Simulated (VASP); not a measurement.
Wanted: the native input for a VASP 6.6.1 run.

| Item | Value |
| --- | --- |
| Task | single point |
| Functional | PBE |
| Potentials or basis | VASP PAW PBE potentials, release 64 (B, As) |
| Cutoff | 500 eV |
| k mesh | 5 × 5 × 5 |
| Occupations | gaussian, width 0.01 eV |
| Spin | no spin polarisation |
| Dipole correction | no |
| Further INCAR settings | ALGO = Normal; EDIFF = 1e-06; NBANDS = 11 |

The structure of BAs lies in POSCAR:

```
BAs
1.0
    0.0000000000      2.3885000000      2.3885000000
    2.3885000000      0.0000000000      2.3885000000
    2.3885000000      2.3885000000      0.0000000000
B As
1 1
Direct
   -0.0217732636     -0.0046088286     -0.0160974941
    0.2254932061      0.2472843490      0.2361912845
```

The input as run:

INCAR

```
SYSTEM = BAs
PREC = Accurate ; ENCUT = 500
EDIFF = 1E-6 ; ISMEAR = 0
SIGMA = 0.01 ; LREAL = .False.
LASPH = .True. ; NELM = 120
ALGO = Normal ; ISIF = 2
LWAVE = .False. ; LCHARG = .False.
GGA = PE ; NBANDS = 11
GGA_COMPAT = .False.
```

KPOINTS

```
regular mesh
0
Gamma
  5 5 5
  0 0 0
```

Potentials or basis: VASP PAW PBE potentials, release 64 (B, As).

Run with:

```sh
$ cat potpaw_PBE.64/B/POTCAR potpaw_PBE.64/As/POTCAR > POTCAR
$ mpirun -np 1 vasp_std > vasp.out
```

Results of the run:

```yaml
Pressure: 3.6 GPa
Largest_force: 0.175 eV/Å
Band_gap_on_the_k_mesh: 1.10 eV, indirect (least direct gap 3.14 eV)
```

Caveat: the k points lie up to 0.46 Å⁻¹ apart.

It took 9.3 s on 1 thread of Intel(R) Xeon(R) 6975P-C (Granite Rapids), on a shared host, peak memory 0.16 GiB.
